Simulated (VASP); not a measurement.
Input of a VASP 6.6.1 run:

The input INCAR:

```
PREC     = Accurate       # precision mode
ENCUT    = 520            # plane-wave cutoff, eV
EDIFF    = 1E-6           # SCF threshold, eV
ISMEAR   = 0              # smearing method
SIGMA    = 0.1            # smearing width, eV
LREAL    = False          # projectors in reciprocal space
LASPH    = True           # aspherical terms in the spheres
NELM     = 100            # most SCF steps
ALGO     = Normal         # electronic algorithm
ISIF     = 2              # what is computed and relaxed
LWAVE    = False          # write WAVECAR
LCHARG   = False          # write CHGCAR
GGA      = PE             # functional
NBANDS   = 30             # bands
```

File KPOINTS:

```
Automatic mesh
0
Gamma
  4 4 4
```

Contents of POSCAR:

```
In2Se3
1.0
    2.7865882554     -5.4775726148      0.0000000000
    2.7865882554      5.4775726148      0.0000000000
    0.0000000000      0.0000000000      5.9927571403
In Se
2 3
Direct
    0.0000000000      0.0000000000      0.0000000000
    0.0000000000      0.0000000000      0.5000000000
    0.5000000000      0.5000000000      0.5000000000
    0.2517338421      0.7482661579      0.5000000000
    0.7482661579      0.2517338421      0.5000000000
```

Potentials or basis: VASP PAW PBE potentials, release 64 (In_d, Se).

Command:

```sh
$ cat potpaw_PBE.64/In_d/POTCAR potpaw_PBE.64/Se/POTCAR > POTCAR
$ mpirun -np 1 vasp_std > vasp.out
```

Problem. What does it give for the band gap on the k mesh?

Solution. Zero (bands 22 and 23 overlap by 1.05 eV).

Problem. Estimate the pressure.

Solution. 0.0 GPa.

Problem. What does it give for the largest force?

Solution. 0.029 eV/Å.

Forces on the atoms (eV/Å):
```
In   0.000  0.000  0.000
In   0.000  0.000  0.000
Se   0.000  0.000  0.000
Se   0.000  0.029  0.000
Se   0.000 -0.029  0.000
```

Caveat: spin-orbit coupling is left out, which moves the levels of the heavy elements.

Cost: the PBE single point behind this (5 atoms in its input) took 76 s on one MPI rank of Intel Xeon 6975P-C (Granite Rapids). The host was shared with other jobs.
